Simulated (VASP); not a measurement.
# ZnSnP2 (I-42d) in VASP: single point with PBEsol

Aim: the single point of ZnSnP2 with PBEsol.

Program: VASP 6.6.1. These are calculated values, not measurements. Logs are shortened: lines on timing, memory, paths and dates and some standing lists are left out, and cuts for length are marked.

## (1) The cell of the first run

The structure is tetragonal, space group I-42d (No. 122). Conventional cell: a = 5.621 Å, b = 5.621 Å, c = 11.283 Å, α = 90.00°, β = 90.00°, γ = 90.00°. Zn (site symmetry -4) has 4 P at 2.36 Å within 3.1 Å. Sn (site symmetry -4) has 4 P at 2.52 Å within 3.3 Å. Within 3.1 Å of P (site symmetry 2) lie 2 Zn at 2.36 Å and 2 Sn at 2.52 Å.

## (2) Single point, PBEsol

INCAR reads:

```
SYSTEM = ZnSnP2
ALGO     = Normal         ! electronic algorithm
EDIFF    = 1E-6           ! SCF threshold, eV
ENCUT    = 500            ! plane-wave cutoff, eV
GGA      = PS             ! functional
GGA_COMPAT= .False.      
ISIF     = 2              ! what is computed and relaxed
ISMEAR   = 0              ! smearing method
LASPH    = .True.         ! aspherical terms in the spheres
LCHARG   = .False.        ! write CHGCAR
LREAL    = .False.        ! projectors in reciprocal space
LWAVE    = .False.        ! write WAVECAR
NBANDS   = 46             ! bands
NELM     = 120            ! most SCF steps
PREC     = Accurate       ! precision mode
SIGMA    = 0.02           ! smearing width, eV
```

KPOINTS reads:

```
k-points
0
Gamma
  8 8 8
  0 0 0
```

POSCAR reads:

```
ZnSnP2
1.0
   -2.8107132183      2.8107132183      5.6416737464
    2.8107132183     -2.8107132183      5.6416737464
    2.8107132183      2.8107132183     -5.6416737464
Zn Sn P
2 2 4
Direct
    0.7500000000      0.2500000000      0.5000000000
    0.0000000000      0.0000000000      0.0000000000
    0.2500000000      0.7500000000      0.5000000000
    0.5000000000      0.5000000000      0.0000000000
    0.3750000000      0.3505424910      0.4755424910
    0.6494575090      0.1250000000      0.0244575090
    0.1005424910      0.6250000000      0.9755424910
    0.8750000000      0.8994575090      0.5244575090
```

Potentials or basis: VASP PAW PBE potentials, release 64 (Zn, Sn_d, P).

The run is started by

```console
cat potpaw_PBE.64/Zn/POTCAR potpaw_PBE.64/Sn_d/POTCAR potpaw_PBE.64/P/POTCAR > POTCAR
mpirun -np 1 vasp_std > vasp.out
```

OUTCAR:

```text
SYSTEM = ZnSnP2
   EDIFF = 1E-6
   ENCUT = 500
   GGA = PS
   ISIF = 2
   ISMEAR = 0
   LASPH = .True.
   LREAL = .False.
   NELM = 120
   PREC = Accurate

 ion  position               nearest neighbor table
   1  0.750  0.250  0.500-   5 2.36   7 2.36   6 2.36   8 2.36
   2  0.000  0.000  0.000-   5 2.36   7 2.36   6 2.36   8 2.36
   3  0.250  0.750  0.500-   6 2.52   5 2.52   8 2.52   7 2.52
   4  0.500  0.500  0.000-   8 2.52   6 2.52   7 2.52   5 2.52
   5  0.375  0.351  0.476-   1 2.36   2 2.36   4 2.52   3 2.52
   6  0.649  0.125  0.024-   1 2.36   2 2.36   4 2.52   3 2.52
   7  0.101  0.625  0.976-   1 2.36   2 2.36   3 2.52   4 2.52
   8  0.875  0.899  0.524-   1 2.36   2 2.36   3 2.52   4 2.52

  LATTYP: Found a body centered tetragonal cell.
 ALAT       =     5.6214264366
 C/A-ratio  =     2.0072036199

  Lattice vectors:

 A1 = (  -2.8107132183,   2.8107132183,   5.6416737464)
 A2 = (   2.8107132183,  -2.8107132183,   5.6416737464)
 A3 = (   2.8107132183,   2.8107132183,  -5.6416737464)

Analysis of symmetry for initial positions (statically):
=====================================================================
 Subroutine PRICEL returns:
 Original cell was already a primitive cell.

 Routine SETGRP: Setting up the symmetry group for a
 body centered tetragonal supercell.

 Subroutine GETGRP returns: Found  8 space group operations
 (whereof  4 operations were pure point group operations)
 out of a pool of 16 trial point group operations.

The static configuration has the point symmetry S_4 .
 The point group associated with its full space group is D_2d.

Analysis of symmetry for dynamics (positions and initial velocities):
=====================================================================
 Subroutine PRICEL returns:
 Original cell was already a primitive cell.

 Routine SETGRP: Setting up the symmetry group for a
 body centered tetragonal supercell.

 Subroutine GETGRP returns: Found  8 space group operations
 (whereof  4 operations were pure point group operations)
 out of a pool of 16 trial point group operations.

The dynamic configuration has the point symmetry S_4 .
 The point group associated with its full space group is D_2d.

 Subroutine INISYM returns: Found  8 space group operations
 (whereof  4 operations are pure point group operations),
 and found     1 'primitive' translations

----------------------------------------------------------------------------------------

                                     Primitive cell

  volume of cell :     178.2793

  direct lattice vectors                    reciprocal lattice vectors
    -2.810713218  2.810713218  5.641673746     0.000000000  0.177890792  0.088626181
     2.810713218 -2.810713218  5.641673746     0.177890792  0.000000000  0.088626181
     2.810713218  2.810713218 -5.641673746     0.177890792  0.177890792  0.000000000

  length of vectors
     6.901354958  6.901354958  6.901354958     0.198745399  0.198745399  0.251575570

  position of ions in fractional coordinates (direct lattice)
     0.750000000  0.250000000  0.500000000
     0.000000000  0.000000000  0.000000000
     0.250000000  0.750000000  0.500000000
     0.500000000  0.500000000  0.000000000
     0.375000000  0.350542491  0.475542491
     0.649457509  0.125000000  0.024457509
     0.100542491  0.625000000  0.975542491
     0.875000000  0.899457509  0.524457509

  ion indices of the primitive-cell ions
   primitive index   ion index
                 1           1
                 2           2
                 3           3
                 4           4
                 5           5
                 6           6
                 7           7
                 8           8

----------------------------------------------------------------------------------------

 KPOINTS: k-points

Automatic generation of k-mesh.
 Grid dimensions read from file:
 generate k-points for:    8    8    8

 Generating k-lattice:

  Cartesian coordinates                     Fractional coordinates (reciprocal lattice)
     0.000000000  0.022236349  0.011078273     0.125000000  0.000000000  0.000000000
     0.022236349  0.000000000  0.011078273     0.000000000  0.125000000  0.000000000
     0.022236349  0.022236349  0.000000000     0.000000000  0.000000000  0.125000000

  Length of vectors
     0.024843175  0.024843175  0.031446946

  Shift w.r.t. Gamma in fractional coordinates (k-lattice)
     0.000000000  0.000000000  0.000000000

 Subroutine IBZKPT returns following result:
 ===========================================

 Found     59 irreducible k-points:

 Following reciprocal coordinates:
            Coordinates               Weight
  0.000000  0.000000  0.000000      1.000000
  0.125000 -0.000000  0.000000      8.000000
  0.250000 -0.000000  0.000000      8.000000
  0.375000 -0.000000  0.000000      8.000000
  0.500000 -0.000000  0.000000      4.000000
  0.125000  0.125000  0.000000      8.000000
[... 16 lines left out ...]
  0.250000  0.125000  0.125000     16.000000
  0.375000  0.125000  0.125000      8.000000
 [... further k-points ...]
   k-points           NKPTS =     59   k-points in BZ     NKDIM =     59   number of bands    NBANDS=     46
   number of dos      NEDOS =    301   number of ions     NIONS =      8
   total plane-waves  NPLWV = 125000
   dimension x,y,z NGX =    50 NGY =   50 NGZ =   50
   dimension x,y,z NGXF=   100 NGYF=  100 NGZF=  100
   ions per type =               2   2   4
   NGX,Y,Z   is equivalent  to a cutoff of  12.04, 12.04, 12.04 a.u.
   NGXF,Y,Z  is equivalent  to a cutoff of  24.09, 24.09, 24.09 a.u.
 SYSTEM =  ZnSnP2
   PREC   = accura    normal or accurate (medium, high low for compatibility)
   ISTART =      0    job   : 0-new  1-cont  2-samecut
   ICHARG =      2    charge: 1-file 2-atom 10-const
   ISPIN  =      1    spin polarized calculation?
   LNONCOLLINEAR =      F non collinear calculations
   LSORBIT =      F    spin-orbit coupling
   LASPH  =      T    aspherical Exc in radial PAW
   ENCUT  =  500.0 eV  36.75 Ry    6.06 a.u.  12.58 12.58 12.58*2*pi/ulx,y,z
   NELM   =    120;   NELMIN=  2; NELMDL= -5     # of ELM steps
   EDIFF  = 0.1E-05   stopping-criterion for ELM
   LREAL  =      F    real-space projection
   EDIFFG = 0.1E-04   stopping-criterion for IOM
   NSW    =      0    number of steps for IOM
   IBRION =     -1    ionic relax: 0-MD 1-quasi-New 2-CG
   NFREE  =      0    steps in history (QN), initial steepest desc. (CG)
   ISIF   =      2    stress and relaxation
   ISYM   =      2    0-nonsym 1-usesym 2-fastsym
   POTIM  = 0.5000    time-step for ionic-motion
   TEBEG  =    0.0;   TEEND  =   0.0 temperature during run
   PSTRESS=    0.0 pullay stress
   NELECT =      72.0000    total number of electrons
   NUPDOWN=      -1.0000    fix difference up-down
   EMIN   =  10.00;   EMAX   =-10.00  energy-range for DOS
   EFERMI =   0.00;   METHOD = LEGACY
   ISMEAR =     0;   SIGMA  =   0.02  broadening in eV -4-tet -1-fermi 0-gaus
   EFERMI_NEDOS =   21; number of points for ismear=-14 and -15
   IALGO  =     38    algorithm
   IMIX   =      4    mixing-type and parameters
     AMIX     =   0.40;   BMIX     =  1.00
     AMIX_MAG =   1.60;   BMIX_MAG =  1.00
  volume/ion in A,a.u.               =      22.28       150.39
  Fermi-wavevector in a.u.,A,eV,Ry     =   1.210093  2.286744 19.923343  1.464324
  Thomas-Fermi vector in A             =   2.345650
   LORBIT       =      0    0 simple, 1 ext, 2 COOP (PROOUT), +10 PAW based schemes
   GGA     = PS    functional components
   LHFCALC =     F    Hartree Fock is set to
   AEXX    =    0.0000 exact exchange contribution
   IVDW    =     0    specifies the selected vdW correction
   LEPSILON=     F    determine dielectric tensor
   LRPA    =     F    only Hartree local field effects (RPA)
 non-spin polarized calculation
 Gauss-broadening in eV      SIGMA  =   0.02
  energy-cutoff  :      500.00
  volume of cell :      178.28
 maximum number of plane-waves:      4570
   NGX = 25   NGY = 25   NGZ = 25

 number of electron      71.9999981 magnetization

 Free energy of the ion-electron system (eV)
  ---------------------------------------------------
  ext. energy  EPLUGINS =         0.00000000
  ---------------------------------------------------
  free energy    TOTEN  =       -36.15391378 eV

  energy without entropy =      -36.15391378  energy(sigma->0) =      -36.15391378

 E-fermi :   4.9065     XC(G=0):  -9.7942

 val. band max:        4.7508767399   @ k =   0.0000   0.0000   0.0000
 cond. band min:       5.5589955165   @ k =   0.0000   0.0000   0.0000
 fundamental gap:      0.8081187766
 Fermi energy:         4.9064935455

 k-point     1 :       0.0000    0.0000    0.0000
  band No.  band energies     occupation
      1     -16.7740      2.00000
      2     -16.7740      2.00000
      3     -16.7740      2.00000
      4     -16.7535      2.00000
      5     -16.7421      2.00000
      6     -16.7421      2.00000
[... 38 lines left out ...]
     45       9.5007      0.00000
     46       9.5710      0.00000

 k-point     2 :       0.1250   -0.0000    0.0000
  band No.  band energies     occupation
      1     -16.7757      2.00000
      2     -16.7734      2.00000
      3     -16.7726      2.00000
      4     -16.7540      2.00000
      5     -16.7433      2.00000
      6     -16.7413      2.00000
[... 38 lines left out ...]
     45       9.3103      0.00000
     46       9.6851      0.00000

 k-point     3 :       0.2500   -0.0000    0.0000
  band No.  band energies     occupation
      1     -16.7771      2.00000
      2     -16.7723      2.00000
      3     -16.7709      2.00000
      4     -16.7549      2.00000
      5     -16.7466      2.00000
      6     -16.7398      2.00000
[... 38 lines left out ...]
     45       9.1995      0.00000
     46       9.9264      0.00000

 k-point     4 :       0.3750   -0.0000    0.0000
  band No.  band energies     occupation
      1     -16.7781      2.00000
      2     -16.7721      2.00000
      3     -16.7683      2.00000
      4     -16.7551      2.00000
      5     -16.7507      2.00000
      6     -16.7385      2.00000
[... 920 lines left out ...]
     45       9.7237      0.00000
     46       9.7408      0.00000

 k-point    23 :       0.2500    0.1250    0.1250
  band No.  band energies     occupation
      1     -16.7753      2.00000
      2     -16.7728      2.00000
      3     -16.7669      2.00000
      4     -16.7556      2.00000
      5     -16.7500      2.00000
      6     -16.7442      2.00000
[... 38 lines left out ...]
     45       9.8621      0.00000
     46      10.1672      0.00000

 k-point    24 :       0.3750    0.1250    0.1250
  band No.  band energies     occupation
      1     -16.7756      2.00000
      2     -16.7724      2.00000
      3     -16.7659      2.00000
      4     -16.7542      2.00000
      5     -16.7535      2.00000
      6     -16.7437      2.00000
[... 38 lines left out ...]
     45       9.9952      0.00000
     46      10.0771      0.00000

 [... further k-points ...]
[... 5 lines left out ...]
  --------------------------------------------------------------------------------------
  -------------------------------------------------------------------------------------
  Total        0.0586315      0.0586315      0.0598890      0.0000000      0.0000000      0.0000000
  in kB        0.5269151      0.5269151      0.5382163      0.0000000      0.0000000      0.0000000
  external PRESSURE =       0.5306822 kB  Pullay stress =       0.0000000 kB

 VOLUME and BASIS-vectors are now :
 -----------------------------------------------------------------------------
  energy-cutoff  :      500.00
  volume of cell :      178.28
      direct lattice vectors                 reciprocal lattice vectors
    -2.810713218  2.810713218  5.641673746     0.000000000  0.177890792  0.088626181
     2.810713218 -2.810713218  5.641673746     0.177890792  0.000000000  0.088626181
     2.810713218  2.810713218 -5.641673746     0.177890792  0.177890792  0.000000000

 POSITION                                       TOTAL-FORCE (eV/Angst)
 -----------------------------------------------------------------------------------
      0.00000      2.81071      2.82084         0.000000     -0.000000     -0.000000
      0.00000      0.00000      0.00000         0.000000     -0.000000      0.000000
      2.81071      0.00000      2.82084         0.000000     -0.000000      0.000000
      0.00000      0.00000      5.64167         0.000000     -0.000000     -0.000000
      1.26787      1.40536      1.41042         0.023395     -0.000000      0.000000
     -1.40536      1.54284      4.23126         0.000000     -0.023395     -0.000000
      4.21607      1.26787     -1.41042         0.000000      0.023395      0.000000
      1.54284      1.40536      7.05209        -0.023395      0.000000     -0.000000
 -----------------------------------------------------------------------------------
    total drift:                               -0.000005     -0.000005     -0.000007

  FREE ENERGIE OF THE ION-ELECTRON SYSTEM (eV)
  ---------------------------------------------------
  free  energy   TOTEN  =       -36.1539137812 eV

  energy  without entropy=      -36.1539137812  energy(sigma->0) =      -36.15391378
```

Wall time 8.1 min (1 thread of Oxide Virtual Turin-like, shared host); peak memory 0.56 GiB.

Results:

```yaml
Free_energy: -36.1539 eV
Pressure: 0.1 GPa
Largest_force: 0.023 eV/Å
Band_gap_on_the_k_mesh: 0.81 eV
```

Forces in eV/Å, atoms in the order of the input:
```
Zn   0.000  0.000  0.000
Zn   0.000  0.000  0.000
Sn   0.000  0.000  0.000
Sn   0.000  0.000  0.000
P    0.023  0.000  0.000
P    0.000 -0.023  0.000
P    0.000  0.023  0.000
P   -0.023  0.000  0.000
```

Caveat: the PAW data sets were made with another functional, which shifts forces and pressure a little; spin-orbit coupling is left out, which moves the levels of the heavy elements.
